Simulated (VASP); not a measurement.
# SiO2 (P4_2/mnm) in VASP: single point with PBEsol

Aim: the single point of SiO2 with PBEsol.

Program: VASP 6.6.1. These are calculated values, not measurements. Logs are shortened: lines on timing, memory, paths and dates and some standing lists are left out, and cuts for length are marked.

**1. The cell of the first run**

It takes space group P4_2/mnm (No. 136, tetragonal). Conventional cell: a = 4.194 Å, b = 4.194 Å, c = 2.679 Å, α = 90.00°, β = 90.00°, γ = 90.00°. Within 2.3 Å of Si (site symmetry mmm) lie 6 O at 1.77 to 1.82 Å. Within 2.4 Å of O (site symmetry m2m) lie 3 Si at 1.77 to 1.82 Å and 1 O at 2.30 Å.

**2. Single point, PBEsol**

Input file INCAR:

```
ALGO     = Normal         # electronic algorithm
EDIFF    = 1E-6           # SCF threshold, eV
ENCUT    = 600            # plane-wave cutoff, eV
GGA      = PS             # functional
GGA_COMPAT= False        
ISIF     = 2              # what is computed and relaxed
ISMEAR   = -1             # smearing method
LASPH    = True           # aspherical terms in the spheres
LCHARG   = False          # write CHGCAR
LREAL    = False          # projectors in reciprocal space
LWAVE    = False          # write WAVECAR
NBANDS   = 25             # bands
NELM     = 120            # most SCF steps
PREC     = Accurate       # precision mode
SIGMA    = 0.05           # smearing width, eV
```

Input file KPOINTS:

```
k-points
0
Gamma
  6 6 9
```

Input file POSCAR:

```
SiO2
1.0
    4.1943470000      0.0000000000      0.0000000000
    0.0000000000      4.1943470000      0.0000000000
    0.0000000000      0.0000000000      2.6785480000
Si O
2 4
Direct
    0.0000000000      0.0000000000      0.0000000000
    0.5000000000      0.5000000000      0.5000000000
    0.3060380000      0.3060380000      0.0000000000
    0.6939620000      0.6939620000      0.0000000000
    0.1939620000      0.8060380000      0.5000000000
    0.8060380000      0.1939620000      0.5000000000
```

Potentials or basis: VASP PAW PBE potentials, release 64 (Si, O).

Started as:

```console
$ cat potpaw_PBE.64/Si/POTCAR potpaw_PBE.64/O/POTCAR > POTCAR
$ mpirun -np 1 vasp_std > vasp.out
```

OUTCAR:

```text
EDIFF = 1E-6
   ENCUT = 600
   GGA = PS
   ISIF = 2
   ISMEAR = -1
   LASPH = True
   LREAL = False
   NELM = 120
   PREC = Accurate

 ion  position               nearest neighbor table
   1  0.000  0.000  0.000-   5 1.77   6 1.77   5 1.77   6 1.77   3 1.82   4 1.82
   2  0.500  0.500  0.500-   3 1.77   4 1.77   3 1.77   4 1.77   5 1.82   6 1.82
   3  0.306  0.306  0.000-   2 1.77   2 1.77   1 1.82
   4  0.694  0.694  0.000-   2 1.77   2 1.77   1 1.82
   5  0.194  0.806  0.500-   1 1.77   1 1.77   2 1.82
   6  0.806  0.194  0.500-   1 1.77   1 1.77   2 1.82

  LATTYP: Found a simple tetragonal cell.
 ALAT       =     4.1943470000
 C/A-ratio  =     0.6386090612

  Lattice vectors:

 A1 = (   4.1943470000,   0.0000000000,   0.0000000000)
 A2 = (   0.0000000000,   4.1943470000,   0.0000000000)
 A3 = (   0.0000000000,   0.0000000000,   2.6785480000)

Analysis of symmetry for initial positions (statically):
=====================================================================
 Subroutine PRICEL returns:
 Original cell was already a primitive cell.

 Routine SETGRP: Setting up the symmetry group for a
 simple tetragonal supercell.

 Subroutine GETGRP returns: Found 16 space group operations
 (whereof  8 operations were pure point group operations)
 out of a pool of 16 trial point group operations.

The static configuration has the point symmetry D_2h.
 The point group associated with its full space group is D_4h.

Analysis of symmetry for dynamics (positions and initial velocities):
=====================================================================
 Subroutine PRICEL returns:
 Original cell was already a primitive cell.

 Routine SETGRP: Setting up the symmetry group for a
 simple tetragonal supercell.

 Subroutine GETGRP returns: Found 16 space group operations
 (whereof  8 operations were pure point group operations)
 out of a pool of 16 trial point group operations.

The dynamic configuration has the point symmetry D_2h.
 The point group associated with its full space group is D_4h.

 Subroutine INISYM returns: Found 16 space group operations
 (whereof  8 operations are pure point group operations),
 and found     1 'primitive' translations

----------------------------------------------------------------------------------------

                                     Primitive cell

  volume of cell :      47.1225

  direct lattice vectors                    reciprocal lattice vectors
     4.194347000  0.000000000  0.000000000     0.238416135  0.000000000  0.000000000
     0.000000000  4.194347000  0.000000000     0.000000000  0.238416135  0.000000000
     0.000000000  0.000000000  2.678548000     0.000000000  0.000000000  0.373336599

  length of vectors
     4.194347000  4.194347000  2.678548000     0.238416135  0.238416135  0.373336599

  position of ions in fractional coordinates (direct lattice)
     0.000000000  0.000000000  0.000000000
     0.500000000  0.500000000  0.500000000
     0.306038000  0.306038000  0.000000000
     0.693962000  0.693962000  0.000000000
     0.193962000  0.806038000  0.500000000
     0.806038000  0.193962000  0.500000000

  ion indices of the primitive-cell ions
   primitive index   ion index
                 1           1
                 2           2
                 3           3
                 4           4
                 5           5
                 6           6

----------------------------------------------------------------------------------------

 KPOINTS: k-points

Automatic generation of k-mesh.
 Grid dimensions read from file:
 generate k-points for:    6    6    9

 Generating k-lattice:

  Cartesian coordinates                     Fractional coordinates (reciprocal lattice)
     0.039736022  0.000000000  0.000000000     0.166666667  0.000000000  0.000000000
     0.000000000  0.039736022  0.000000000     0.000000000  0.166666667  0.000000000
     0.000000000  0.000000000  0.041481844     0.000000000  0.000000000  0.111111111

  Length of vectors
     0.039736022  0.039736022  0.041481844

  Shift w.r.t. Gamma in fractional coordinates (k-lattice)
     0.000000000  0.000000000  0.000000000

 Subroutine IBZKPT returns following result:
 ===========================================

 Found     50 irreducible k-points:

 Following reciprocal coordinates:
            Coordinates               Weight
  0.000000  0.000000  0.000000      1.000000
  0.166667  0.000000  0.000000      4.000000
  0.333333  0.000000  0.000000      4.000000
  0.500000  0.000000  0.000000      2.000000
  0.166667  0.166667  0.000000      4.000000
  0.333333  0.166667  0.000000      8.000000
[... 16 lines left out ...]
  0.333333  0.000000  0.222222      8.000000
  0.500000  0.000000  0.222222      4.000000
 [... further k-points ...]
   k-points           NKPTS =     50   k-points in BZ     NKDIM =     50   number of bands    NBANDS=     25
   number of dos      NEDOS =    301   number of ions     NIONS =      6
   total plane-waves  NPLWV =  31104
   dimension x,y,z NGX =    36 NGY =   36 NGZ =   24
   dimension x,y,z NGXF=    72 NGYF=   72 NGZF=   48
   ions per type =               2   4
   NGX,Y,Z   is equivalent  to a cutoff of  14.27, 14.27, 14.90 a.u.
   NGXF,Y,Z  is equivalent  to a cutoff of  28.54, 28.54, 29.79 a.u.
 SYSTEM =  unknown system
   PREC   = accura    normal or accurate (medium, high low for compatibility)
   ISTART =      0    job   : 0-new  1-cont  2-samecut
   ICHARG =      2    charge: 1-file 2-atom 10-const
   ISPIN  =      1    spin polarized calculation?
   LNONCOLLINEAR =      F non collinear calculations
   LSORBIT =      F    spin-orbit coupling
   LASPH  =      T    aspherical Exc in radial PAW
   ENCUT  =  600.0 eV  44.10 Ry    6.64 a.u.   8.38  8.38  5.35*2*pi/ulx,y,z
   NELM   =    120;   NELMIN=  2; NELMDL= -5     # of ELM steps
   EDIFF  = 0.1E-05   stopping-criterion for ELM
   LREAL  =      F    real-space projection
   EDIFFG = 0.1E-04   stopping-criterion for IOM
   NSW    =      0    number of steps for IOM
   IBRION =     -1    ionic relax: 0-MD 1-quasi-New 2-CG
   NFREE  =      0    steps in history (QN), initial steepest desc. (CG)
   ISIF   =      2    stress and relaxation
   ISYM   =      2    0-nonsym 1-usesym 2-fastsym
   POTIM  = 0.5000    time-step for ionic-motion
   TEBEG  =    0.0;   TEEND  =   0.0 temperature during run
   PSTRESS=    0.0 pullay stress
   NELECT =      32.0000    total number of electrons
   NUPDOWN=      -1.0000    fix difference up-down
   EMIN   =  10.00;   EMAX   =-10.00  energy-range for DOS
   EFERMI =   0.00;   METHOD = LEGACY
   ISMEAR =    -1;   SIGMA  =   0.05  broadening in eV -4-tet -1-fermi 0-gaus
   EFERMI_NEDOS =   21; number of points for ismear=-14 and -15
   IALGO  =     38    algorithm
   IMIX   =      4    mixing-type and parameters
     AMIX     =   0.40;   BMIX     =  1.00
     AMIX_MAG =   1.60;   BMIX_MAG =  1.00
  volume/ion in A,a.u.               =       7.85        53.00
  Fermi-wavevector in a.u.,A,eV,Ry     =   1.438960  2.719240 28.172310  2.070606
  Thomas-Fermi vector in A             =   2.557869
   LORBIT       =      0    0 simple, 1 ext, 2 COOP (PROOUT), +10 PAW based schemes
   GGA     = PS    functional components
   LHFCALC =     F    Hartree Fock is set to
   AEXX    =    0.0000 exact exchange contribution
   IVDW    =     0    specifies the selected vdW correction
   LEPSILON=     F    determine dielectric tensor
   LRPA    =     F    only Hartree local field effects (RPA)
 non-spin polarized calculation
  energy-cutoff  :      600.00
  volume of cell :       47.12
 maximum number of plane-waves:      1594
 NGX is ok and might be reduce to    36

 number of electron      32.0000002 magnetization

 Free energy of the ion-electron system (eV)
  ---------------------------------------------------
  ext. energy  EPLUGINS =         0.00000000
  ---------------------------------------------------
  free energy    TOTEN  =       -48.99826827 eV

  energy without entropy =      -48.99826827  energy(sigma->0) =      -48.99826827

 E-fermi :   8.9881     XC(G=0): -12.4676

 val. band max:        8.0050324394   @ k =   0.0000   0.0000   0.0000
 cond. band min:      13.3664209040   @ k =   0.0000   0.0000   0.0000
 fundamental gap:      5.3613884647
 Fermi energy:         8.9880955875

 k-point     1 :       0.0000    0.0000    0.0000
  band No.  band energies     occupation
      1     -14.4451      2.00000
      2     -10.8149      2.00000
      3     -10.8149      2.00000
      4     -10.5845      2.00000
      5      -2.8621      2.00000
      6       1.5694      2.00000
[... 17 lines left out ...]
     24      22.0215      0.00000
     25      23.5132      0.00000

 k-point     2 :       0.1667    0.0000    0.0000
  band No.  band energies     occupation
      1     -14.3002      2.00000
      2     -11.4804      2.00000
      3     -10.7414      2.00000
      4     -10.2264      2.00000
      5      -2.6669      2.00000
      6       0.8251      2.00000
[... 17 lines left out ...]
     24      21.4470      0.00000
     25      23.2983      0.00000

 k-point     3 :       0.3333    0.0000    0.0000
  band No.  band energies     occupation
      1     -13.8764      2.00000
      2     -12.3699      2.00000
      3     -10.5441      2.00000
      4     -10.1354      2.00000
      5      -2.1282      2.00000
      6      -0.2998      2.00000
[... 17 lines left out ...]
     24      21.6194      0.00000
     25      22.8048      0.00000

 k-point     4 :       0.5000    0.0000    0.0000
  band No.  band energies     occupation
      1     -13.2095      2.00000
      2     -13.2095      2.00000
      3     -10.2977      2.00000
      4     -10.2977      2.00000
      5      -1.3202      2.00000
      6      -1.3202      2.00000
[... 17 lines left out ...]
     24      21.3007      0.00000
     25      22.6724      0.00000

 k-point     5 :       0.1667    0.1667    0.0000
  band No.  band energies     occupation
      1     -14.1590      2.00000
      2     -11.6674      2.00000
      3     -10.9110      2.00000
      4     -10.1282      2.00000
      5      -2.4441      2.00000
      6       0.7325      2.00000
[... 17 lines left out ...]
     24      21.2701      0.00000
     25      23.2471      0.00000

 k-point     6 :       0.3333    0.1667    0.0000
  band No.  band energies     occupation
      1     -13.7480      2.00000
      2     -12.3381      2.00000
      3     -10.7976      2.00000
      4     -10.2126      2.00000
      5      -1.8517      2.00000
      6      -0.0688      2.00000
[... 17 lines left out ...]
     24      21.4352      0.00000
     25      22.7775      0.00000
[... 393 lines left out ...]
 k-point    21 :       0.0000    0.0000    0.2222
  band No.  band energies     occupation
      1     -13.8063      2.00000
      2     -10.5765      2.00000
      3     -10.5064      2.00000
      4     -10.5064      2.00000
      5      -2.6610      2.00000
      6       1.3405      2.00000
[... 17 lines left out ...]
     24      21.8047      0.00000
     25      22.0908      0.00000

 k-point    22 :       0.1667    0.0000    0.2222
  band No.  band energies     occupation
      1     -13.6712      2.00000
      2     -11.1596      2.00000
      3     -10.4549      2.00000
      4     -10.1830      2.00000
      5      -2.3950      2.00000
      6       0.8575      2.00000
[... 17 lines left out ...]
     24      21.4941      0.00000
     25      21.8482      0.00000

 k-point    23 :       0.3333    0.0000    0.2222
  band No.  band energies     occupation
      1     -13.2785      2.00000
      2     -11.9206      2.00000
      3     -10.3216      2.00000
      4     -10.0868      2.00000
      5      -1.7088      2.00000
      6       0.1062      2.00000
[... 17 lines left out ...]
     24      20.5681      0.00000
     25      21.7866      0.00000

 k-point    24 :       0.5000    0.0000    0.2222
  band No.  band energies     occupation
      1     -12.6688      2.00000
      2     -12.6688      2.00000
      3     -10.1680      2.00000
      4     -10.1680      2.00000
      5      -0.8237      2.00000
      6      -0.8237      2.00000
[... 17 lines left out ...]
     24      20.4730      0.00000
     25      21.6812      0.00000

 [... further k-points ...]
[... 5 lines left out ...]
  --------------------------------------------------------------------------------------
  -------------------------------------------------------------------------------------
  Total        0.0182007      0.0182007      0.2658627      0.0000000      0.0000000      0.0000000
  in kB        0.6188296      0.6188296      9.0394066      0.0000000      0.0000000      0.0000000
  external PRESSURE =       3.4256886 kB  Pullay stress =       0.0000000 kB

 VOLUME and BASIS-vectors are now :
 -----------------------------------------------------------------------------
  energy-cutoff  :      600.00
  volume of cell :       47.12
      direct lattice vectors                 reciprocal lattice vectors
     4.194347000  0.000000000  0.000000000     0.238416135  0.000000000  0.000000000
     0.000000000  4.194347000  0.000000000     0.000000000  0.238416135  0.000000000
     0.000000000  0.000000000  2.678548000     0.000000000  0.000000000  0.373336599

 POSITION                                       TOTAL-FORCE (eV/Angst)
 -----------------------------------------------------------------------------------
      0.00000      0.00000      0.00000         0.000000      0.000000      0.000000
      2.09717      2.09717      1.33927         0.000000      0.000000      0.000000
      1.28363      1.28363      0.00000        -0.022592     -0.022592     -0.000000
      2.91072      2.91072      0.00000         0.022592      0.022592      0.000000
      0.81354      3.38080      1.33927         0.022592     -0.022592      0.000000
      3.38080      0.81354      1.33927        -0.022592      0.022592      0.000000
 -----------------------------------------------------------------------------------
    total drift:                                0.000000     -0.000000     -0.000000

  FREE ENERGIE OF THE ION-ELECTRON SYSTEM (eV)
  ---------------------------------------------------
  free  energy   TOTEN  =       -48.9982682692 eV

  energy  without entropy=      -48.9982682692  energy(sigma->0) =      -48.99826827
```

It took 45 s on 1 thread of Intel Xeon 8481C, shared host; peak memory 0.2 GiB.

What came out:

```
Free energy            : -48.9983 eV
Pressure               : 0.3 GPa
Largest force          : 0.032 eV/Å
Band gap on the k mesh : 5.36 eV
```

Forces in eV/Å, atoms in the order of the input:
```
Si   0.000  0.000  0.000
Si   0.000  0.000  0.000
O   -0.023 -0.023  0.000
O    0.023  0.023  0.000
O    0.023 -0.023  0.000
O   -0.023  0.023  0.000
```

Caveat: the PAW data sets were made with another functional, which shifts forces and pressure a little.
